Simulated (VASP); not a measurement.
# Na (Im-3m) in VASP: further runs

Runs on Na. Level: PBEsol. Tasks: single point, relaxation of cell and atoms.

All numbers are computed with VASP 6.6.1; they aren't measurements. Logs are shortened: lines on timing, memory, paths and dates and some standing lists are left out, and cuts for length are marked.

## Step 1: The cell of the first run

It takes space group Im-3m (No. 229, cubic). The conventional cell has a = 4.171 Å, b = 4.171 Å, c = 4.171 Å, α = 90.00°, β = 90.00°, γ = 90.00°. Within 4.7 Å of Na (site symmetry m-3m) lie 14 Na at 3.61 to 4.17 Å.

## Step 2: Single point, PBEsol

File INCAR:

```
SYSTEM = Na
PREC = Accurate ; ENCUT = 500
EDIFF = 1E-6 ; ISMEAR = 0
SIGMA = 0.1 ; LREAL = .FALSE.
LASPH = .TRUE. ; NELM = 120
ALGO = Normal ; ISIF = 2
LWAVE = .FALSE. ; LCHARG = .FALSE.
GGA = PS ; NBANDS = 10
GGA_COMPAT = .FALSE.
```

File KPOINTS:

```
regular mesh
0
G
  14 14 14
  0 0 0
```

File POSCAR:

```
Na
1.0
   -2.0857316039      2.0857316039      2.0857316039
    2.0857316039     -2.0857316039      2.0857316039
    2.0857316039      2.0857316039     -2.0857316039
Na
1
Direct
    0.0000000000      0.0000000000      0.0000000000
```

Potentials or basis: VASP PAW PBE potentials, release 64 (Na_pv).

Run with:

```console
$ cat potpaw_PBE.64/Na_pv/POTCAR > POTCAR
$ mpirun -np 1 vasp_std > vasp.out
```

OUTCAR:

```text
SYSTEM = Na
   PREC = Accurate
   ENCUT = 500
   EDIFF = 1E-6
   ISMEAR = 0
   LREAL = .FALSE.
   LASPH = .TRUE.
   NELM = 120
   ISIF = 2
   GGA = PS

 ion  position               nearest neighbor table
   1  0.000  0.000  0.000-

  LATTYP: Found a body centered cubic cell.
 ALAT       =     4.1714632078

  Lattice vectors:

 A1 = (  -2.0857316039,   2.0857316039,   2.0857316039)
 A2 = (   2.0857316039,  -2.0857316039,   2.0857316039)
 A3 = (   2.0857316039,   2.0857316039,  -2.0857316039)

Analysis of symmetry for initial positions (statically):
=====================================================================
 Subroutine PRICEL returns:
 Original cell was already a primitive cell.

 Routine SETGRP: Setting up the symmetry group for a
 body centered cubic supercell.

 Subroutine GETGRP returns: Found 48 space group operations
 (whereof 48 operations were pure point group operations)
 out of a pool of 48 trial point group operations.

The static configuration has the point symmetry O_h .

Analysis of symmetry for dynamics (positions and initial velocities):
=====================================================================
 Subroutine PRICEL returns:
 Original cell was already a primitive cell.

 Routine SETGRP: Setting up the symmetry group for a
 body centered cubic supercell.

 Subroutine GETGRP returns: Found 48 space group operations
 (whereof 48 operations were pure point group operations)
 out of a pool of 48 trial point group operations.

The dynamic configuration has the point symmetry O_h .

 Subroutine INISYM returns: Found 48 space group operations
 (whereof 48 operations are pure point group operations),
 and found     1 'primitive' translations

----------------------------------------------------------------------------------------

                                     Primitive cell

  volume of cell :      36.2940

  direct lattice vectors                    reciprocal lattice vectors
    -2.085731604  2.085731604  2.085731604     0.000000000  0.239724037  0.239724037
     2.085731604 -2.085731604  2.085731604     0.239724037  0.000000000  0.239724037
     2.085731604  2.085731604 -2.085731604     0.239724037  0.239724037  0.000000000

  length of vectors
     3.612593109  3.612593109  3.612593109     0.339020984  0.339020984  0.339020984

  position of ions in fractional coordinates (direct lattice)
     0.000000000  0.000000000  0.000000000
[... 79 lines left out ...]
   NSW    =      0    number of steps for IOM
   IBRION =     -1    ionic relax: 0-MD 1-quasi-New 2-CG
   NFREE  =      0    steps in history (QN), initial steepest desc. (CG)
   ISIF   =      2    stress and relaxation
   ISYM   =      2    0-nonsym 1-usesym 2-fastsym
   POTIM  = 0.5000    time-step for ionic-motion
   TEBEG  =    0.0;   TEEND  =   0.0 temperature during run
   PSTRESS=    0.0 pullay stress
   NELECT =       7.0000    total number of electrons
   NUPDOWN=      -1.0000    fix difference up-down
   EMIN   =  10.00;   EMAX   =-10.00  energy-range for DOS
   EFERMI =   0.00;   METHOD = LEGACY
   ISMEAR =     0;   SIGMA  =   0.10  broadening in eV -4-tet -1-fermi 0-gaus
   EFERMI_NEDOS =   21; number of points for ismear=-14 and -15
   IALGO  =     38    algorithm
   IMIX   =      4    mixing-type and parameters
     AMIX     =   0.40;   BMIX     =  1.00
     AMIX_MAG =   1.60;   BMIX_MAG =  1.00
  volume/ion in A,a.u.               =      36.29       244.92
  Fermi-wavevector in a.u.,A,eV,Ry     =   0.945865  1.787425 12.172593  0.894660
  Thomas-Fermi vector in A             =   2.073808
   LORBIT       =      0    0 simple, 1 ext, 2 COOP (PROOUT), +10 PAW based schemes
   GGA     = PS    functional components
   LHFCALC =     F    Hartree Fock is set to
   AEXX    =    0.0000 exact exchange contribution
   IVDW    =     0    specifies the selected vdW correction
   LEPSILON=     F    determine dielectric tensor
   LRPA    =     F    only Hartree local field effects (RPA)
 non-spin polarized calculation
 Gauss-broadening in eV      SIGMA  =   0.10
  energy-cutoff  :      500.00
  volume of cell :       36.29
 maximum number of plane-waves:       947
   NGX = 13   NGY = 13   NGZ = 13

 number of electron       6.9999995 magnetization

 Free energy of the ion-electron system (eV)
  ---------------------------------------------------
  ext. energy  EPLUGINS =         0.00000000
  ---------------------------------------------------
  free energy    TOTEN  =        -1.40044283 eV

  energy without entropy =       -1.39742711  energy(sigma->0) =       -1.39893497

 E-fermi :   0.3397     XC(G=0):  -6.5574

 val. band max:        0.3127517624   @ k =  -0.3571   0.4286   0.1429
 cond. band min:       0.3940163878   @ k =   0.3571   0.0714   0.0714
 fundamental gap:      0.0812646254
 Fermi energy:         0.3397483811

 k-point     1 :       0.0000    0.0000    0.0000
  band No.  band energies     occupation
      1     -24.4025      2.00000
      2     -24.4025      2.00000
      3     -24.4025      2.00000
      4      -2.9567      2.00000
      5      12.2361      0.00000
      6      12.2361      0.00000
      7      12.2361      0.00000
      8      13.2537      0.00000
      9      13.2537      0.00000
     10      13.8048      0.00000
[... 287 lines left out ...]
 k-point    24 :       0.3571    0.2857    0.0000
  band No.  band energies     occupation
      1     -24.4321      2.00000
      2     -24.4261      2.00000
      3     -24.4073      2.00000
      4       2.0872      0.00000
      5       2.5165      0.00000
      6       3.8268      0.00000
      7       8.4955      0.00000
      8      12.7692      0.00000
      9      13.6744      0.00000
     10      14.8416      0.00000

 [... further k-points ...]

------------------------ aborting loop because EDIFF is reached ----------------------------------------

  FORCE on cell =-STRESS in cart. coord.  units (eV):
  Direction    XX          YY          ZZ          XY          YZ          ZX
  --------------------------------------------------------------------------------------
  -------------------------------------------------------------------------------------
  Total       -0.0086983     -0.0086983     -0.0086983      0.0000000      0.0000000     -0.0000000
  in kB       -0.3839831     -0.3839831     -0.3839831      0.0000000      0.0000000     -0.0000000
  external PRESSURE =      -0.3839831 kB  Pullay stress =       0.0000000 kB

 VOLUME and BASIS-vectors are now :
 -----------------------------------------------------------------------------
  energy-cutoff  :      500.00
  volume of cell :       36.29
      direct lattice vectors                 reciprocal lattice vectors
    -2.085731604  2.085731604  2.085731604     0.000000000  0.239724037  0.239724037
     2.085731604 -2.085731604  2.085731604     0.239724037  0.000000000  0.239724037
     2.085731604  2.085731604 -2.085731604     0.239724037  0.239724037  0.000000000

 POSITION                                       TOTAL-FORCE (eV/Angst)
 -----------------------------------------------------------------------------------
      0.00000      0.00000      0.00000         0.000000      0.000000      0.000000
 -----------------------------------------------------------------------------------
    total drift:                               -0.000000     -0.000000     -0.000000

  FREE ENERGIE OF THE ION-ELECTRON SYSTEM (eV)
  ---------------------------------------------------
  free  energy   TOTEN  =        -1.4004428298 eV

  energy  without entropy=       -1.3974271066  energy(sigma->0) =       -1.39893497
```

Run time: 16 s. Hardware: 1 thread of Intel Xeon 8481C, shared host; peak memory 0.16 GiB.

What came out:

```
Free energy            : -1.4004 eV
Pressure               : 0.0 GPa
Band gap on the k mesh : zero (an odd number of electrons rules out a gap without spin polarisation)
```

Caveat: the PAW data sets were made with another functional, which shifts forces and pressure a little.

## Step 3: Relaxation of cell and atoms, PBEsol

This run uses another cell than the first one, of 37.98 Å³/atom.

File INCAR:

```
SYSTEM = Na
PREC = Accurate ; ENCUT = 500
EDIFF = 1E-7 ; ISMEAR = 0
SIGMA = 0.1 ; LREAL = .False.
LASPH = .True. ; NELM = 120
ALGO = Normal ; ISIF = 3
LWAVE = .False. ; LCHARG = .False.
GGA = PS ; IBRION = 2
NSW = 100 ; EDIFFG = -0.002
GGA_COMPAT = .False. ; NELMIN = 4
```

File KPOINTS:

```
Automatic mesh
0
Gamma
  14 14 14
  0 0 0
```

File POSCAR:

```
Na
1.0
   -2.1175000000      2.1175000000      2.1175000000
    2.1175000000     -2.1175000000      2.1175000000
    2.1175000000      2.1175000000     -2.1175000000
Na
1
Direct
    0.0000000000      0.0000000000      0.0000000000
```

Potentials or basis: VASP PAW PBE potentials, release 64 (Na_pv).

Run with:

```console
$ cat potpaw_PBE.64/Na_pv/POTCAR > POTCAR
$ mpirun -np 1 vasp_std > vasp.out
```

It took 88 s on 1 thread of Intel Xeon 8481C, shared host; peak memory 0.16 GiB.

The run converged. Its results:

```yaml
Free_energy: -1.4006 eV
Relaxed_volume: 36.26 Å³/atom
Relaxed_cell: a = 3.611 Å, b = 3.611 Å, c = 3.611 Å, α = 109.47°, β = 109.47°, γ = 109.47°
Space_group_after_relaxing_to_0.1_Å: Im-3m (No. 229)
Energy_gained_by_relaxing: 1.9 meV/atom
Ionic_steps: 3
Pressure_after_relaxing: 0.0 GPa
Band_gap_on_the_k_mesh: zero (an odd number of electrons rules out a gap without spin polarisation)
```

Step by step:
| step | energy change (eV) | largest force (eV/Å) | pressure (GPa) | volume (Å³) |
| --- | --- | --- | --- | --- |
| 1 | 0.0000 | 0.0000 | -0.35 | 37.98 |
| 2 | -0.0009 | 0.0000 | -0.26 | 37.52 |
| 3 | -0.0019 | 0.0000 | 0.00 | 36.26 |

Final structure:
```
Na
1.0
    -2.08501    2.08501    2.08501
     2.08501   -2.08501    2.08501
     2.08501    2.08501   -2.08501
Na
1
Direct
  0.00000 0.00000 0.00000
```

Levels at points of the mesh, in eV from the Fermi level:
```
           k point  band 1  band 2  band 3  band 4  band 5  band 6  band 7
(0.00, 0.00, 0.00)  -24.74  -24.74  -24.74   -3.30   11.90   11.90   11.90
(0.50, 0.00, 0.00)  -24.78  -24.75  -24.74    0.78    1.28    8.32    9.33
(0.50, 0.50, 0.50)  -24.77  -24.77  -24.77    4.58    4.58    4.99    4.99
```

Caveat: the PAW data sets were made with another functional, which shifts forces and pressure a little.

The gap in the log of VASP goes by the Fermi energy; the results here count the filled bands.